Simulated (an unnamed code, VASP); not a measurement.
**Zr: VASP beside the unnamed code**

The input INCAR:

```
PREC = Accurate ; ENCUT = 520
EDIFF = 1E-7 ; ISMEAR = 0
SIGMA = 0.15 ; LREAL = F
LASPH = T ; NELM = 60
ALGO = Fast ; ISIF = 2
LWAVE = F ; LCHARG = T
GGA = PE ; LELF = T
LVHAR = T ; NBANDS = 19
```

KPOINTS

```
Automatic mesh
0
Gamma
  18 18 10
```

File POSCAR:

```
Zr
1.0
    3.2319982225      0.0000000000      0.0000000000
   -1.6159991112      2.7989925657      0.0000000000
    0.0000000000      0.0000000000      5.1470000000
Zr
2
Direct
    0.3601286885      0.7202573771      0.1917136196
    0.6666666667      0.3333333333      0.7500000000
```

Input for the unnamed code:

```yaml
crystal:
  lattice:
    - [3.2319982225, 0.0, 0.0]
    - [-1.6159991112, 2.7989925657, 0.0]
    - [0.0, 0.0, 5.147]
  atoms:
    - { symbol: Zr, position: [0.3601286885, 0.7202573771, 0.1917136196] }
    - { symbol: Zr, position: [0.6666666667, 0.3333333333, 0.75] }
basis:
  ecutwfc: 420
kpoints:
  mp_grid: { grid: [18, 18, 10] }
hamiltonian:
  xc: pbe
scf:
  occupations: { method: gaussian, width: 0.15 }
output:
  forces: true
  stress: true
  eigenvalues: true
```

Alike in both runs: task single point; functional PBE; k mesh 18 × 18 × 10; occupations gaussian, width 0.15 eV; no spin polarisation.

|  | VASP | unnamed code |
| --- | --- | --- |
| version | VASP 6.6.1 | unnamed code |
| potentials or method | VASP PAW PBE potentials, release 64 (Zr_sv) | scalar-relativistic, plane waves, PAW |
| plane-wave cutoff (eV) | 520 | 420 |
| valence electrons in the cell | 24 | 24 |

The unnamed code gave:

| Quantity | Value |
| --- | --- |
| gap on the k mesh at the Fermi level (eV) | none |
| pressure (GPa) | 3.6 |
| traceless stress, the component that is largest in VASP (GPa) | -2.74 |
| rms of the force components (eV/Å) | 1.007 |

Q: Estimate VASP's values.

A: gap on the k mesh at the Fermi level (eV): none; pressure (GPa): 3.7; traceless stress, the component that is largest in VASP (GPa): -2.78; rms of the force components (eV/Å): 1.007.

Atom by atom the forces differ by 0.001 eV/Å (rms over components). A gap of «none» marks a metal or a gap that the smearing closes.

How long it took:

|  | VASP | unnamed code |
| --- | --- | --- |
| wall time | not given | 26 s |
| run on | 1 core | 1 thread |
| processor | virtual AMD Turin | Arm Neoverse V1 |
| launch command | `mpirun -np 1 vasp_std > vasp.out` | `dft run input.yaml --threads 1 --pin off --max-ram 2560MiB --backend cpu --events-out ev --progress --plain --runs-dir out` |

Each run was timed once on a host shared with other jobs, which can slow it. A run may also have computed things that aren't shown. The unnamed code was a development build.
